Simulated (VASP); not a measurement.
# SiC (F-43m) in VASP: further runs

Runs on SiC. Level: PBE. Tasks: relaxation of cell and atoms, single point.

All numbers are computed with VASP 6.6.1; they aren't measurements. Logs are shortened: lines on timing, memory, paths and dates and some standing lists are left out, and cuts for length are marked.

## 1. The cell of the first run

Symmetry: F-43m, No. 216, cubic system. The conventional cell has a = 4.358 Å, b = 4.358 Å, c = 4.358 Å, α = 90.00°, β = 90.00°, γ = 90.00°. Within 2.5 Å of Si (site symmetry -43m) lie 4 C at 1.89 Å. Within 2.5 Å of C (site symmetry -43m) lie 4 Si at 1.89 Å.

## 2. Relaxation of cell and atoms, PBE

The input, INCAR:

```
PREC = Accurate
ENCUT = 600
EDIFF = 1E-7
ISMEAR = -1
SIGMA = 0.02
LREAL = F
LASPH = T
NELM = 120
ALGO = Normal
ISIF = 3
LWAVE = F
LCHARG = F
GGA = PE
IBRION = 2
NSW = 80
EDIFFG = -0.01
GGA_COMPAT = F
NELMIN = 4
```

The input, KPOINTS:

```
Automatic mesh
0
Gamma
  8 8 8
```

The input, POSCAR:

```
SiC
1.0
    0.0000000000      2.1790000000      2.1790000000
    2.1790000000      0.0000000000      2.1790000000
    2.1790000000      2.1790000000      0.0000000000
Si C
1 1
Direct
    0.0000000000      0.0000000000      0.0000000000
    0.2500000000      0.2500000000      0.2500000000
```

Potentials or basis: VASP PAW PBE potentials, release 64 (Si, C).

Launch:

```sh
$ cat potpaw_PBE.64/Si/POTCAR potpaw_PBE.64/C/POTCAR > POTCAR
$ mpirun -np 1 vasp_std > vasp.out
```

OUTCAR:

```text
PREC = Accurate
   ENCUT = 600
   EDIFF = 1E-7
   ISMEAR = -1
   LREAL = F
   LASPH = T
   NELM = 120
   ISIF = 3
   GGA = PE
   IBRION = 2
   NSW = 80
   EDIFFG = -0.01
   NELMIN = 4

 ion  position               nearest neighbor table
   1  0.000  0.000  0.000-   2 1.89   2 1.89   2 1.89   2 1.89
   2  0.250  0.250  0.250-   1 1.89   1 1.89   1 1.89   1 1.89

  LATTYP: Found a face centered cubic cell.
 ALAT       =     4.3580000000

  Lattice vectors:

 A1 = (   0.0000000000,   2.1790000000,   2.1790000000)
 A2 = (   2.1790000000,   0.0000000000,   2.1790000000)
 A3 = (   2.1790000000,   2.1790000000,   0.0000000000)

Analysis of symmetry for initial positions (statically):
=====================================================================
 Subroutine PRICEL returns:
 Original cell was already a primitive cell.

 Routine SETGRP: Setting up the symmetry group for a
 face centered cubic supercell.

 Subroutine GETGRP returns: Found 24 space group operations
 (whereof 24 operations were pure point group operations)
 out of a pool of 48 trial point group operations.

The static configuration has the point symmetry T_d .

Analysis of symmetry for dynamics (positions and initial velocities):
=====================================================================
 Subroutine PRICEL returns:
 Original cell was already a primitive cell.

 Routine SETGRP: Setting up the symmetry group for a
 face centered cubic supercell.

 Subroutine GETGRP returns: Found 24 space group operations
 (whereof 24 operations were pure point group operations)
 out of a pool of 48 trial point group operations.

The dynamic configuration has the point symmetry T_d .

 Subroutine INISYM returns: Found 24 space group operations
 (whereof 24 operations are pure point group operations),
 and found     1 'primitive' translations

----------------------------------------------------------------------------------------

                                     Primitive cell

  volume of cell :      20.6920

  direct lattice vectors                    reciprocal lattice vectors
     0.000000000  2.179000000  2.179000000    -0.229463056  0.229463056  0.229463056
     2.179000000  0.000000000  2.179000000     0.229463056 -0.229463056  0.229463056
     2.179000000  2.179000000  0.000000000     0.229463056  0.229463056 -0.229463056

  length of vectors
     3.081571352  3.081571352  3.081571352     0.397441672  0.397441672  0.397441672

  position of ions in fractional coordinates (direct lattice)
     0.000000000  0.000000000  0.000000000
     0.250000000  0.250000000  0.250000000

  ion indices of the primitive-cell ions
   primitive index   ion index
                 1           1
                 2           2

----------------------------------------------------------------------------------------

 KPOINTS: Automatic mesh

Automatic generation of k-mesh.
 Grid dimensions read from file:
 generate k-points for:    8    8    8

 Generating k-lattice:

  Cartesian coordinates                     Fractional coordinates (reciprocal lattice)
    -0.028682882  0.028682882  0.028682882     0.125000000  0.000000000  0.000000000
     0.028682882 -0.028682882  0.028682882     0.000000000  0.125000000  0.000000000
     0.028682882  0.028682882 -0.028682882     0.000000000  0.000000000  0.125000000

  Length of vectors
     0.049680209  0.049680209  0.049680209

  Shift w.r.t. Gamma in fractional coordinates (k-lattice)
     0.000000000  0.000000000  0.000000000

 Subroutine IBZKPT returns following result:
 ===========================================

 Found     29 irreducible k-points:

 Following reciprocal coordinates:
            Coordinates               Weight
  0.000000  0.000000  0.000000      1.000000
  0.125000  0.000000  0.000000      8.000000
  0.250000  0.000000  0.000000      8.000000
  0.375000  0.000000  0.000000      8.000000
  0.500000  0.000000  0.000000      4.000000
  0.125000  0.125000  0.000000      6.000000
[... 16 lines left out ...]
  0.500000  0.250000  0.125000     48.000000
 -0.375000  0.250000  0.125000     24.000000
 [... further k-points ...]
   k-points           NKPTS =     29   k-points in BZ     NKDIM =     29   number of bands    NBANDS=      8
   number of dos      NEDOS =    301   number of ions     NIONS =      2
   total plane-waves  NPLWV =  21952
   dimension x,y,z NGX =    28 NGY =   28 NGZ =   28
   dimension x,y,z NGXF=    56 NGYF=   56 NGZF=   56
   ions per type =               1   1
   NGX,Y,Z   is equivalent  to a cutoff of  15.11, 15.11, 15.11 a.u.
   NGXF,Y,Z  is equivalent  to a cutoff of  30.21, 30.21, 30.21 a.u.
 SYSTEM =  unknown system
   PREC   = accura    normal or accurate (medium, high low for compatibility)
   ISTART =      0    job   : 0-new  1-cont  2-samecut
   ICHARG =      2    charge: 1-file 2-atom 10-const
   ISPIN  =      1    spin polarized calculation?
   LNONCOLLINEAR =      F non collinear calculations
   LSORBIT =      F    spin-orbit coupling
   LASPH  =      T    aspherical Exc in radial PAW
   ENCUT  =  600.0 eV  44.10 Ry    6.64 a.u.   6.15  6.15  6.15*2*pi/ulx,y,z
   NELM   =    120;   NELMIN=  4; NELMDL= -5     # of ELM steps
   EDIFF  = 0.1E-06   stopping-criterion for ELM
   LREAL  =      F    real-space projection
   EDIFFG = -.1E-01   stopping-criterion for IOM
   NSW    =     80    number of steps for IOM
   IBRION =      2    ionic relax: 0-MD 1-quasi-New 2-CG
   NFREE  =      1    steps in history (QN), initial steepest desc. (CG)
   ISIF   =      3    stress and relaxation
   ISYM   =      2    0-nonsym 1-usesym 2-fastsym
   POTIM  = 0.5000    time-step for ionic-motion
   TEBEG  =    0.0;   TEEND  =   0.0 temperature during run
   PSTRESS=    0.0 pullay stress
   NELECT =       8.0000    total number of electrons
   NUPDOWN=      -1.0000    fix difference up-down
   EMIN   =  10.00;   EMAX   =-10.00  energy-range for DOS
   EFERMI =   0.00;   METHOD = LEGACY
   ISMEAR =    -1;   SIGMA  =   0.02  broadening in eV -4-tet -1-fermi 0-gaus
   EFERMI_NEDOS =   21; number of points for ismear=-14 and -15
   IALGO  =     38    algorithm
   IMIX   =      4    mixing-type and parameters
     AMIX     =   0.40;   BMIX     =  1.00
     AMIX_MAG =   1.60;   BMIX_MAG =  1.00
  volume/ion in A,a.u.               =      10.35        69.82
  Fermi-wavevector in a.u.,A,eV,Ry     =   1.192626  2.253736 19.352338  1.422357
  Thomas-Fermi vector in A             =   2.328660
   LORBIT       =      0    0 simple, 1 ext, 2 COOP (PROOUT), +10 PAW based schemes
   GGA     = PE    functional components
   LHFCALC =     F    Hartree Fock is set to
   AEXX    =    0.0000 exact exchange contribution
   IVDW    =     0    specifies the selected vdW correction
   LEPSILON=     F    determine dielectric tensor
   LRPA    =     F    only Hartree local field effects (RPA)
 conjugate gradient relaxation of ions
 non-spin polarized calculation
  energy-cutoff  :      600.00
  volume of cell :       20.69
 maximum number of plane-waves:       701
 NGX is ok and might be reduce to    28

--------------------------------------- Ionic step        1  -------------------------------------------

 number of electron       8.0000000 magnetization

 Free energy of the ion-electron system (eV)
  ---------------------------------------------------
  ext. energy  EPLUGINS =         0.00000000
  ---------------------------------------------------
  free energy    TOTEN  =       -15.05806670 eV

  energy without entropy =      -15.05806670  energy(sigma->0) =      -15.05806670

------------------------ aborting loop because EDIFF is reached ----------------------------------------

  FORCE on cell =-STRESS in cart. coord.  units (eV):
  Direction    XX          YY          ZZ          XY          YZ          ZX
  --------------------------------------------------------------------------------------
  -------------------------------------------------------------------------------------
  Total        0.3975460      0.3975460      0.3975460      0.0000000      0.0000000      0.0000000
  in kB       30.7819613     30.7819613     30.7819613      0.0000000      0.0000000      0.0000000
  external PRESSURE =      30.7819613 kB  Pullay stress =       0.0000000 kB
[... 57 lines left out ...]
  energy  without entropy=      -15.0579381103  energy(sigma->0) =      -15.05793811

--------------------------------------- Ionic step        3  -------------------------------------------

 number of electron       8.0000000 magnetization

 Free energy of the ion-electron system (eV)
  ---------------------------------------------------
  ext. energy  EPLUGINS =         0.00000000
  ---------------------------------------------------
  free energy    TOTEN  =       -15.06084731 eV

  energy without entropy =      -15.06084731  energy(sigma->0) =      -15.06084731

 E-fermi :   8.4158     XC(G=0): -11.2943

 val. band max:        7.9498123063   @ k =   0.0000   0.0000   0.0000
 cond. band min:       9.3193511424   @ k =   0.5000   0.5000   0.0000
 fundamental gap:      1.3695388361
 Fermi energy:         8.4158213447

 k-point     1 :       0.0000    0.0000    0.0000
  band No.  band energies     occupation
      1      -7.3435      2.00000
      2       7.9498      2.00000
      3       7.9498      2.00000
      4       7.9498      2.00000
      5      14.0180      0.00000
      6      15.1596      0.00000
      7      15.1596      0.00000
      8      15.1596      0.00000
[... 243 lines left out ...]
 k-point    24 :      -0.3750    0.2500    0.1250
  band No.  band energies     occupation
      1      -3.1880      2.00000
      2       0.1863      2.00000
      3       4.2648      2.00000
      4       5.7120      2.00000
      5      13.1679      0.00000
      6      15.1269      0.00000
      7      17.9804      0.00000
      8      18.8308      0.00000

 [... further k-points ...]

------------------------ aborting loop because EDIFF is reached ----------------------------------------

  FORCE on cell =-STRESS in cart. coord.  units (eV):
  Direction    XX          YY          ZZ          XY          YZ          ZX
  --------------------------------------------------------------------------------------
  -------------------------------------------------------------------------------------
  Total        0.0003886      0.0003886      0.0003886     -0.0000000     -0.0000000     -0.0000000
  in kB        0.0296681      0.0296681      0.0296681     -0.0000000     -0.0000000     -0.0000000
  external PRESSURE =       0.0296681 kB  Pullay stress =       0.0000000 kB
[... 17 lines left out ...]
  FREE ENERGIE OF THE ION-ELECTRON SYSTEM (eV)
  ---------------------------------------------------
  free  energy   TOTEN  =       -15.0608473078 eV

  energy  without entropy=      -15.0608473078  energy(sigma->0) =      -15.06084731

 reached required accuracy - stopping structural energy minimisation
```

Wall time 24 s (1 thread of Intel Xeon 8481C, shared host); peak memory 0.15 GiB.

Results:

```
Free energy                           : -15.0608 eV
Relaxed volume                        : 10.49 Å³/atom
Relaxed cell                          : a = 3.096 Å, b = 3.096 Å, c = 3.096 Å, α = 60.00°, β = 60.00°, γ = 60.00°
Space group after relaxing (to 0.1 Å) : F-43m (No. 216)
Energy gained by relaxing             : 1.4 meV/atom
Ionic steps                           : 3
Pressure after relaxing               : 0.0 GPa
Band gap on the k mesh                : 1.37 eV (least direct gap 4.53 eV)
```

Step by step:
| step | energy change (eV) | largest force (eV/Å) | pressure (GPa) | volume (Å³) |
| --- | --- | --- | --- | --- |
| 1 | 0.0000 | 0.0000 | 3.08 | 20.69 |
| 2 | 0.0001 | 0.0000 | -2.99 | 21.29 |
| 3 | -0.0028 | 0.0000 | 0.00 | 20.99 |

Final structure:
```
Si C
1.0
     0.00000    2.18927    2.18927
     2.18927    0.00000    2.18927
     2.18927    2.18927    0.00000
Si C
1 1
Direct
  0.00000 0.00000 0.00000
  0.25000 0.25000 0.25000
```

Levels at points of the mesh, in eV from the valence-band top:
| k point | band 2 | band 3 | band 4 | band 5 | band 6 | band 7 |
| --- | --- | --- | --- | --- | --- | --- |
| (0.00, 0.00, 0.00) | 0.00 | 0.00 | 0.00 | 6.07 | 7.21 | 7.21 |
| (0.50, 0.00, 0.00) | -8.46 | -1.05 | -1.05 | 5.31 | 7.17 | 7.17 |
| (0.50, 0.50, 0.00) | -7.75 | -3.16 | -3.16 | 1.37 | 4.27 | 13.87 |

A k mesh can miss the band edges. PBE usually gives volumes a little too large and moduli too small.

## 3. Single point, PBE

This run uses another cell than the first one, of 10.60 Å³/atom.

The input, INCAR:

```
SYSTEM = SiC
PREC = Accurate
ENCUT = 600
EDIFF = 1E-6
ISMEAR = -1
SIGMA = 0.02
LREAL = .FALSE.
LASPH = .TRUE.
NELM = 120
ALGO = Normal
ISIF = 2
LWAVE = .FALSE.
LCHARG = .TRUE.
GGA = PE
LELF = .TRUE.
LVHAR = .TRUE.
NBANDS = 11
GGA_COMPAT = .FALSE.
```

The input, KPOINTS:

```
Automatic mesh
0
G
  8 8 8
  0 0 0
```

The input, POSCAR:

```
SiC
1.0
    0.0000000000      2.1968755466      2.1968755466
    2.1968755466      0.0000000000      2.1968755466
    2.1968755466      2.1968755466      0.0000000000
Si C
1 1
Direct
    0.0000000000      0.0000000000      0.0000000000
    0.2500000000      0.2500000000      0.2500000000
```

Potentials or basis: VASP PAW PBE potentials, release 64 (Si, C).

Launch:

```sh
$ cat potpaw_PBE.64/Si/POTCAR potpaw_PBE.64/C/POTCAR > POTCAR
$ mpirun -np 1 vasp_std > vasp.out
```

It took 10 s on 1 thread of Intel Xeon 8481C, shared host; peak memory 0.15 GiB.

The run converged. Its results:

```
Free energy            : -15.0598 eV
Pressure               : -2.2 GPa
Band gap on the k mesh : 1.38 eV (least direct gap 4.52 eV)
```

Levels at points of the mesh, in eV from the valence-band top:
```
           k point  band 1  band 2  band 3  band 4  band 5  band 6  band 7  band 8  band 9
(0.00, 0.00, 0.00)  -15.21    0.00    0.00    0.00    5.95    7.14    7.14    7.14   14.36
(0.50, 0.00, 0.00)  -11.74   -8.40   -1.05   -1.05    5.21    7.13    7.13    9.92   15.91
(0.50, 0.50, 0.00)  -10.31   -7.72   -3.14   -3.14    1.38    4.24   13.75   13.75   14.46
```

A k mesh can miss the band edges. A hybrid or GW would open this gap; PBE tends to underestimate it.

## 4. Relaxation of cell and atoms, PBE, target pressure 5 GPa, at which the enthalpy is minimised

The input, INCAR:

```
ALGO     = Normal         # electronic algorithm
EDIFF    = 1E-7           # SCF threshold, eV
EDIFFG   = -0.01          # ionic threshold
ENCUT    = 600            # plane-wave cutoff, eV
GGA      = PE             # functional
GGA_COMPAT= False        
IBRION   = 2              # ionic algorithm
ISIF     = 3              # what is computed and relaxed
ISMEAR   = -1             # smearing method
LASPH    = True           # aspherical terms in the spheres
LCHARG   = False          # write CHGCAR
LREAL    = False          # projectors in reciprocal space
LWAVE    = False          # write WAVECAR
NELM     = 120            # most SCF steps
NELMIN   = 4            
NSW      = 80             # ionic steps
PREC     = Accurate       # precision mode
PSTRESS  = 50.0         
SIGMA    = 0.02           # smearing width, eV
```

The input, KPOINTS:

```
k-points
0
Gamma
  8 8 8
```

The input, POSCAR:

```
SiC
1.0
    0.0000000000      2.1790000000      2.1790000000
    2.1790000000      0.0000000000      2.1790000000
    2.1790000000      2.1790000000      0.0000000000
Si C
1 1
Direct
    0.0000000000      0.0000000000      0.0000000000
    0.2500000000      0.2500000000      0.2500000000
```

Launch:

```sh
$ cat potpaw_PBE.64/Si/POTCAR potpaw_PBE.64/C/POTCAR > POTCAR
$ mpirun -np 1 vasp_std > vasp.out
```

Run time: 15 s. Hardware: 1 thread of Intel Xeon 8481C, shared host; peak memory 0.15 GiB.

The run converged. Its results:

* Free energy: -15.0537 eV
* Relaxed volume: 10.26 Å³/atom
* Relaxed cell: a = 3.073 Å, b = 3.073 Å, c = 3.073 Å, α = 60.00°, β = 60.00°, γ = 60.00°
* Space group after relaxing (to 0.1 Å): F-43m (No. 216)
* Energy change on relaxing (the run minimises the enthalpy): +2.2 meV/atom
* Ionic steps: 3
* Pressure after relaxing: 5.0 GPa
* Band gap on the k mesh: 1.35 eV (least direct gap 4.55 eV)

Step by step:
| step | energy change (eV) | largest force (eV/Å) | pressure (GPa) | volume (Å³) |
| --- | --- | --- | --- | --- |
| 1 | 0.0000 | 0.0000 | 3.08 | 20.69 |
| 2 | 0.0118 | 0.0000 | 7.26 | 20.32 |
| 3 | 0.0044 | 0.0000 | 5.01 | 20.52 |

Final structure:
```xyz
2
Lattice="0.0000 2.1729 2.1729 2.1729 0.0000 2.1729 2.1729 2.1729 0.0000" Properties=species:S:1:pos:R:3 pbc="T T T"
Si    0.0000    0.0000    0.0000
C     1.0864    1.0864    1.0864
```

Levels at points of the mesh, in eV from the valence-band top:
```tsv
k point	band 1	band 2	band 3	band 4	band 5	band 6	band 7	band 8
(0.00, 0.00, 0.00)	-15.47	0.00	0.00	0.00	6.33	7.37	7.37	7.37
(0.50, 0.00, 0.00)	-11.87	-8.58	-1.05	-1.05	5.51	7.26	7.26	10.10
(0.50, 0.50, 0.00)	-10.41	-7.82	-3.20	-3.20	1.35	4.35	14.13	14.13
```

Caveat: the cell is relaxed towards a set pressure, so the run minimises the enthalpy, not the energy. A k mesh can miss the band edges.

[end of part 1 of 2]
